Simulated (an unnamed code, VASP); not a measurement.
# EuMoN2: VASP beside the unnamed code

```xyz
4
Lattice="3.6116 0.0000 0.0000 -1.8058 3.1277 0.0000 0.0000 0.0000 7.0512" Properties=species:S:1:pos:R:3 pbc="T T T"
Eu    0.0000    0.0000    3.5256
Mo    0.0000    0.0000    0.0000
N     0.0000    0.0000    1.7174
N     0.0000    0.0000    5.3337
```

Alike in both runs: task single point; functional PBE; k mesh 6 × 6 × 4; occupations gaussian, width 0.1 eV; collinear spin.

```csv
,VASP,unnamed code
version,VASP 6.6.1,unnamed code
potentials or method,"VASP PAW PBE potentials, release 64 (Eu, Mo_sv, N)","scalar-relativistic, plane waves, PAW"
plane-wave cutoff (eV),520,420
valence electrons in the cell,41,41
```

The unnamed code gave:

| Property | Result |
| --- | --- |
| gap on the k mesh at the Fermi level (eV) | none |
| pressure (GPa) | 24.7 |
| traceless stress, the component that is largest in VASP (GPa) | 56.68 |
| rms of the force components (eV/Å) | 0.171 |
| net moment per atom (μB) | 1.74 |
| size of the moment on the site where the two differ most (μB) | 5.69 |

Question: Which values does VASP return?

Answer: gap on the k mesh at the Fermi level (eV): none; pressure (GPa): 25.2; traceless stress, the component that is largest in VASP (GPa): 57.84; rms of the force components (eV/Å): 0.006; net moment per atom (μB): 1.75; size of the moment on the site where the two differ most (μB): 6.34.

Site moments also hang on the region over which each program counts them. Atom by atom the forces differ by 0.177 eV/Å (rms over components). A gap of «none» marks a metal or a gap that the smearing closes.

Spin-orbit coupling is off throughout.

Run times:

|  | VASP | unnamed code |
| --- | --- | --- |
| wall time | not given | 13 s |
| run on | 1 core | 1 thread |
| processor | AMD EPYC 9R45 (Zen 5) | Intel Xeon Platinum 8175M (Skylake/Cascade Lake) |
| launch command | `mpirun -np 1 vasp_std > vasp.out` | `dft run input.yaml --threads 1 --pin off --max-ram 2560MiB --backend cpu --events-out ev --progress --plain --runs-dir out` |

Each time is that of a single run on a shared host, so it is rough. A run may also have computed things that aren't shown. The unnamed code was a development build. These times show the scale of the cost.
